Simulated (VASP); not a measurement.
InSe, 4 atoms in the cell. The cell holds a slab with vacuum, 4 atoms: a = 4.077 Å, b = 4.077 Å, c = 30.580 Å, α = 90.00°, β = 90.00°, γ = 120.00°. 

* Program: VASP 6.6.1
* Task: single point
* Functional: PBEsol
* Dispersion: D4
* Potentials or basis: VASP PAW PBE potentials, release 64 (Se, In_d)
* Cutoff: 400 eV
* k mesh: 12 × 12 × 1
* Occupations: gaussian, width 0.04 eV
* Spin: no spin polarisation
* Dipole correction: yes
* Further INCAR settings: ALGO = Normal; EDIFF = 1e-06; NBANDS = 27; NELMDL = -8

Potentials or basis: VASP PAW PBE potentials, release 64 (Se, In_d).

Launch:

```console
$ cat potpaw_PBE.64/Se/POTCAR potpaw_PBE.64/In_d/POTCAR > POTCAR
$ mpirun -np 1 vasp_std > vasp.out
```

Hardware: 1 thread of Intel Xeon 8259CL (shared host).

Problem. How long does it take, and how much memory?

Solution. Wall time 6.1 min on 1 thread of Intel Xeon 8259CL, with other jobs on the host, peak memory 0.47 GiB. Counts: scf iterations 26, k points 19.
